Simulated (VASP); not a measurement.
A run of VASP 6.6.1 is set up as follows.

POSCAR

```
VO2
1.0
    4.5835460074      0.0000000000      0.0000000000
    0.0000000000      4.5835460074      0.0000000000
    0.0000000000      0.0000000000      2.8383680532
V O
2 4
Direct
    0.0000000000      0.0000000000      0.0000000000
    0.5000000000      0.5000000000      0.5000000000
    0.2999928517      0.2999928517      0.0000000000
    0.2000071483      0.7999928517      0.5000000000
    0.7000071483      0.7000071483      0.0000000000
    0.7999928517      0.2000071483      0.5000000000
```

The input INCAR.step1:

```
SYSTEM = VO2
  PREC = Accurate
  ENCUT = 520
  EDIFF = 1E-6
  ISMEAR = 0
  SIGMA = 0.1
  LREAL = .FALSE.
  LASPH = .TRUE.
  NELM = 200
  ALGO = Normal
  ISIF = 2
  LWAVE = .FALSE.
  LCHARG = .TRUE.
  ISPIN = 2
  MAGMOM = 0.92 0.92 0 0 0 0
  LMAXMIX = 4
  GGA = PE
  NBANDS = 38
  GGA_COMPAT = .FALSE.
  NEDOS = 2001
  LORBIT = 11
  KPAR = 4
```

KPOINTS.step1

```
Automatic mesh
0
G
  8 8 12
  0 0 0
```

INCAR.step2

```
SYSTEM = VO2
  PREC = Accurate
  ENCUT = 520
  EDIFF = 1E-6
  ISMEAR = -5
  SIGMA = 0.1
  LREAL = .FALSE.
  LASPH = .TRUE.
  NELM = 200
  ALGO = Normal
  ISIF = 2
  LWAVE = .FALSE.
  LCHARG = .FALSE.
  ISPIN = 2
  MAGMOM = 0.92 0.92 0 0 0 0
  LORBIT = 10
  LMAXMIX = 4
  GGA = PE
  NEDOS = 1001
  ICHARG = 11
  GGA_COMPAT = .FALSE.
  KPAR = 4
```

KPOINTS.step2

```
Automatic mesh
0
G
  12 12 18
  0 0 0
```

Potentials or basis: VASP PAW PBE potentials, release 64 (V_sv, O).

The run is started by

```bash
$ cat potpaw_PBE.64/V_sv/POTCAR potpaw_PBE.64/O/POTCAR > POTCAR
$ cp INCAR.step1 INCAR
$ cp KPOINTS.step1 KPOINTS
$ mpirun -np 4 vasp_std > vasp.out
$ cp INCAR.step2 INCAR
$ cp KPOINTS.step2 KPOINTS
$ mpirun -np 4 vasp_std > vasp.out
```

What does it give for the net moment?

2.00 μB per cell.

Predict the site moments.

V +1.05; O -0.05 μB.

The VASP run behind this (6 atoms in its input) took 2 min (wall time) on 4 MPI ranks of Intel Xeon 6975P-C (Granite Rapids). The host was shared, so the time is rough.
